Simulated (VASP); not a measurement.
# ZrTeO in VASP: single point with PBE

Aim: the single point of ZrTeO with PBE.

All numbers are computed with VASP 6.6.1; they aren't measurements. Logs are shortened: lines on timing, memory, paths and dates and some standing lists are left out, and cuts for length are marked.

## (1) The cell of the first run

The cell holds a slab with vacuum, 3 atoms: a = 3.487 Å, b = 3.487 Å, c = 30.807 Å, α = 90.00°, β = 90.00°, γ = 120.00°.

## (2) Single point, PBE

The input, INCAR:

```
ALGO = Normal
DIPOL = 0.5 0.5 0.292
EDIFF = 1E-6
ENCUT = 520
GGA = PE
GGA_COMPAT = False
IDIPOL = 3
ISIF = 2
ISMEAR = -1
LASPH = True
LCHARG = True
LDIPOL = True
LELF = True
LREAL = False
LVACPOTAV = True
LVHAR = True
LWAVE = False
NBANDS = 19
NELM = 120
NELMDL = -8
PREC = Accurate
SIGMA = 0.02
```

The input, KPOINTS:

```
k-points
0
Gamma
  5 5 1
```

The input, POSCAR:

```
ZrTeO
1.0
    3.4872519780      0.0000000000      0.0000000000
   -1.7436259890      3.0200488024      0.0000000000
    0.0000000000      0.0000000000     30.8065654408
Zr O Te
1 1 1
Direct
    0.3333333333      0.6666666667      0.3059019100
    0.6666666667      0.3333333333      0.3330378507
    0.6666666667      0.3333333333      0.2374967915
```

Potentials or basis: VASP PAW PBE potentials, release 64 (Zr_sv, O, Te).

Run with:

```bash
$ cat potpaw_PBE.64/Zr_sv/POTCAR potpaw_PBE.64/O/POTCAR potpaw_PBE.64/Te/POTCAR > POTCAR
$ mpirun -np 1 vasp_std > vasp.out
```

OUTCAR:

```text
EDIFF = 1E-6
   ENCUT = 520
   GGA = PE
   ISIF = 2
   ISMEAR = -1
   LASPH = True
   LREAL = False
   NELM = 120
   NELMDL = -8
   PREC = Accurate

 ion  position               nearest neighbor table
   1  0.333  0.667  0.306-   2 2.18   2 2.18   2 2.18   3 2.91   3 2.91   3 2.91
   2  0.667  0.333  0.333-   1 2.18   1 2.18   1 2.18
   3  0.667  0.333  0.237-   1 2.91   1 2.91   1 2.91

  LATTYP: Found a hexagonal cell.
 ALAT       =     3.4872519780
 C/A-ratio  =     8.8340520373

  Lattice vectors:

 A1 = (   3.4872519780,   0.0000000000,   0.0000000000)
 A2 = (  -1.7436259890,   3.0200488024,   0.0000000000)
 A3 = (   0.0000000000,   0.0000000000,  30.8065654408)

Analysis of symmetry for initial positions (statically):
=====================================================================
 Subroutine PRICEL returns:
 Original cell was already a primitive cell.

 Routine SETGRP: Setting up the symmetry group for a
 hexagonal supercell.

 Subroutine GETGRP returns: Found  6 space group operations
 (whereof  6 operations were pure point group operations)
 out of a pool of 24 trial point group operations.

The static configuration has the point symmetry C_3v.

Analysis of symmetry for dynamics (positions and initial velocities):
=====================================================================
 Subroutine PRICEL returns:
 Original cell was already a primitive cell.

 Routine SETGRP: Setting up the symmetry group for a
 hexagonal supercell.

 Subroutine GETGRP returns: Found  6 space group operations
 (whereof  6 operations were pure point group operations)
 out of a pool of 24 trial point group operations.

The dynamic configuration has the point symmetry C_3v.

 Subroutine INISYM returns: Found  6 space group operations
 (whereof  6 operations are pure point group operations),
 and found     1 'primitive' translations

----------------------------------------------------------------------------------------

                                     Primitive cell

  volume of cell :     324.4446

  direct lattice vectors                    reciprocal lattice vectors
     3.487251978  0.000000000  0.000000000     0.286758745  0.165560238  0.000000000
    -1.743625989  3.020048802  0.000000000     0.000000000  0.331120477  0.000000000
     0.000000000  0.000000000 30.806565441     0.000000000  0.000000000  0.032460613

  length of vectors
     3.487251978  3.487251978 30.806565441     0.331120477  0.331120477  0.032460613

  position of ions in fractional coordinates (direct lattice)
     0.333333333  0.666666667  0.305901910
     0.666666667  0.333333333  0.333037851
     0.666666667  0.333333333  0.237496791

  ion indices of the primitive-cell ions
   primitive index   ion index
                 1           1
                 2           2
                 3           3

----------------------------------------------------------------------------------------

 KPOINTS: k-points

Automatic generation of k-mesh.
 Grid dimensions read from file:
 generate k-points for:    5    5    1

 Generating k-lattice:

  Cartesian coordinates                     Fractional coordinates (reciprocal lattice)
     0.057351749  0.033112048  0.000000000     0.200000000  0.000000000  0.000000000
     0.000000000  0.066224095  0.000000000     0.000000000  0.200000000  0.000000000
     0.000000000  0.000000000  0.032460613     0.000000000  0.000000000  1.000000000

  Length of vectors
     0.066224095  0.066224095  0.032460613

  Shift w.r.t. Gamma in fractional coordinates (k-lattice)
     0.000000000  0.000000000  0.000000000

 Subroutine IBZKPT returns following result:
 ===========================================

 Found      5 irreducible k-points:

 Following reciprocal coordinates:
            Coordinates               Weight
  0.000000  0.000000  0.000000      1.000000
  0.200000  0.000000  0.000000      6.000000
  0.400000 -0.000000  0.000000      6.000000
  0.200000  0.200000  0.000000      6.000000
  0.400000  0.200000  0.000000      6.000000
   k-points           NKPTS =      5   k-points in BZ     NKDIM =      5   number of bands    NBANDS=     19
   number of dos      NEDOS =    301   number of ions     NIONS =      3
   total plane-waves  NPLWV = 188160
   dimension x,y,z NGX =    28 NGY =   28 NGZ =  240
   dimension x,y,z NGXF=    56 NGYF=   56 NGZF=  480
   ions per type =               1   1   1
   NGX,Y,Z   is equivalent  to a cutoff of  13.35, 13.35, 12.95 a.u.
   NGXF,Y,Z  is equivalent  to a cutoff of  26.70, 26.70, 25.90 a.u.
 SYSTEM =  unknown system
   PREC   = accura    normal or accurate (medium, high low for compatibility)
   ISTART =      0    job   : 0-new  1-cont  2-samecut
   ICHARG =      2    charge: 1-file 2-atom 10-const
   ISPIN  =      1    spin polarized calculation?
   LNONCOLLINEAR =      F non collinear calculations
   LSORBIT =      F    spin-orbit coupling
   LASPH  =      T    aspherical Exc in radial PAW
   ENCUT  =  520.0 eV  38.22 Ry    6.18 a.u.   6.48  6.48 57.28*2*pi/ulx,y,z
   NELM   =    120;   NELMIN=  2; NELMDL= -8     # of ELM steps
   EDIFF  = 0.1E-05   stopping-criterion for ELM
   LREAL  =      F    real-space projection
   EDIFFG = 0.1E-04   stopping-criterion for IOM
   NSW    =      0    number of steps for IOM
   IBRION =     -1    ionic relax: 0-MD 1-quasi-New 2-CG
   NFREE  =      0    steps in history (QN), initial steepest desc. (CG)
   ISIF   =      2    stress and relaxation
   ISYM   =      2    0-nonsym 1-usesym 2-fastsym
   POTIM  = 0.5000    time-step for ionic-motion
   TEBEG  =    0.0;   TEEND  =   0.0 temperature during run
   PSTRESS=    0.0 pullay stress
   NELECT =      24.0000    total number of electrons
   NUPDOWN=      -1.0000    fix difference up-down
   EMIN   =  10.00;   EMAX   =-10.00  energy-range for DOS
   EFERMI =   0.00;   METHOD = LEGACY
   ISMEAR =    -1;   SIGMA  =   0.02  broadening in eV -4-tet -1-fermi 0-gaus
   EFERMI_NEDOS =   21; number of points for ismear=-14 and -15
   IALGO  =     38    algorithm
   IMIX   =      4    mixing-type and parameters
     AMIX     =   0.40;   BMIX     =  1.00
     AMIX_MAG =   1.60;   BMIX_MAG =  1.00
  volume/ion in A,a.u.               =     108.15       729.82
  Fermi-wavevector in a.u.,A,eV,Ry     =   0.687224  1.298665  6.425718  0.472277
  Thomas-Fermi vector in A             =   1.767678
   LORBIT       =      0    0 simple, 1 ext, 2 COOP (PROOUT), +10 PAW based schemes
   GGA     = PE    functional components
   LHFCALC =     F    Hartree Fock is set to
   AEXX    =    0.0000 exact exchange contribution
   IVDW    =     0    specifies the selected vdW correction
   LEPSILON=     F    determine dielectric tensor
   LRPA    =     F    only Hartree local field effects (RPA)
 non-spin polarized calculation
  energy-cutoff  :      520.00
  volume of cell :      324.44
 maximum number of plane-waves:      8863
 NGX is ok and might be reduce to    28
   NGX = 13   NGY = 13   NGZ =115

 dipolmoment           0.000000      0.000000      0.000024 electrons x Angstroem

 number of electron      24.0000001 magnetization

 dipolmoment           0.000000      0.000000     -0.053119 electrons x Angstroem

 Free energy of the ion-electron system (eV)
  ---------------------------------------------------
  ext. energy  EPLUGINS =         0.00000000
  ---------------------------------------------------
  free energy    TOTEN  =       -21.70147231 eV

  energy without entropy =      -21.69309824  energy(sigma->0) =      -21.69728528

 E-fermi :  -1.9427     XC(G=0):  -2.2912

 val. band max:       -2.3484174783   @ k =   0.2000   0.0000   0.0000
 cond. band min:      -1.9208783880   @ k =   0.4000   0.2000   0.0000
 fundamental gap:      0.4275390904
 Fermi energy:        -1.9427379021

 k-point     1 :       0.0000    0.0000    0.0000
  band No.  band energies     occupation
      1     -51.9064      2.00000
      2     -30.0005      2.00000
      3     -29.8121      2.00000
      4     -29.8121      2.00000
      5     -21.2922      2.00000
      6     -14.2617      2.00000
[... 11 lines left out ...]
     18       1.7377      0.00000
     19       1.8123      0.00000

 k-point     2 :       0.2000    0.0000    0.0000
  band No.  band energies     occupation
      1     -51.8923      2.00000
      2     -30.0445      2.00000
      3     -29.9306      2.00000
      4     -29.8469      2.00000
      5     -21.1412      2.00000
      6     -13.8040      2.00000
[... 11 lines left out ...]
     18       2.0314      0.00000
     19       2.4876      0.00000

 k-point     3 :       0.4000   -0.0000    0.0000
  band No.  band energies     occupation
      1     -51.8694      2.00000
      2     -30.3252      2.00000
      3     -29.9026      2.00000
      4     -29.8914      2.00000
      5     -20.9466      2.00000
      6     -12.7411      2.00000
[... 11 lines left out ...]
     18       3.1942      0.00000
     19       4.0867      0.00000

 k-point     4 :       0.2000    0.2000    0.0000
  band No.  band energies     occupation
      1     -51.8737      2.00000
      2     -30.2303      2.00000
      3     -29.9382      2.00000
      4     -29.8995      2.00000
      5     -20.9729      2.00000
      6     -13.0067      2.00000
[... 11 lines left out ...]
     18       2.8269      0.00000
     19       3.8411      0.00000

 k-point     5 :       0.4000    0.2000    0.0000
  band No.  band energies     occupation
      1     -51.8623      2.00000
      2     -30.3286      2.00000
      3     -30.0129      2.00000
      4     -29.8737      2.00000
      5     -20.8822      2.00000
      6     -12.2987      2.00000
[... 11 lines left out ...]
     18       3.9878      0.00000
     19       5.2802      0.00000

------------------------ aborting loop because EDIFF is reached ----------------------------------------

  FORCE on cell =-STRESS in cart. coord.  units (eV):
  Direction    XX          YY          ZZ          XY          YZ          ZX
  --------------------------------------------------------------------------------------
  -------------------------------------------------------------------------------------
  Total        0.0604680      0.0604680      0.8790635      0.0000000     -0.0000000      0.0000000
  in kB        0.2986041      0.2986041      4.3410046      0.0000000     -0.0000000      0.0000000
  external PRESSURE =       1.6460709 kB  Pullay stress =       0.0000000 kB

 VOLUME and BASIS-vectors are now :
 -----------------------------------------------------------------------------
  energy-cutoff  :      520.00
  volume of cell :      324.44
      direct lattice vectors                 reciprocal lattice vectors
     3.487251978  0.000000000  0.000000000     0.286758745  0.165560238  0.000000000
    -1.743625989  3.020048802  0.000000000     0.000000000  0.331120477  0.000000000
     0.000000000  0.000000000 30.806565441     0.000000000  0.000000000  0.032460613

 POSITION                                       TOTAL-FORCE (eV/Angst)
 -----------------------------------------------------------------------------------
     -0.00000      2.01337      9.42379         0.000000      0.000000      0.428512
      1.74363      1.00668     10.25975        -0.000000      0.000000      0.003131
      1.74363      1.00668      7.31646         0.000000     -0.000000     -0.431643
 -----------------------------------------------------------------------------------
    total drift:                               -0.000000      0.000000      0.000224

  FREE ENERGIE OF THE ION-ELECTRON SYSTEM (eV)
  ---------------------------------------------------
  free  energy   TOTEN  =       -21.7014723148 eV

  energy  without entropy=      -21.6930982394  energy(sigma->0) =      -21.69728528

 vacuum level on the upper side and lower side of the slab         1.830         2.743
```

Wall time 2.8 min (1 thread of Intel Xeon 8481C, shared host); peak memory 0.46 GiB.

What came out:

```
Free energy            : -21.7015 eV
Largest force          : 0.432 eV/Å
Band gap on the k mesh : zero (bands 12 and 13 overlap by 0.03 eV)
```

Forces on the atoms (eV/Å):
```
Zr   0.000  0.000  0.429
O    0.000  0.000  0.003
Te   0.000  0.000 -0.432
```

Levels at points of the mesh, in eV from the Fermi level:
```csv
k point,band 10,band 11,band 12,band 13,band 14,band 15
"(0.00, 0.00, 0.00)",-3.01,0.05,0.05,1.11,2.54,3.10
```

Caveat: the k points lie up to 0.42 Å⁻¹ apart; spin-orbit coupling is left out, which moves the levels of the heavy elements.

The gap in the log of VASP goes by the Fermi energy; the results here count the filled bands.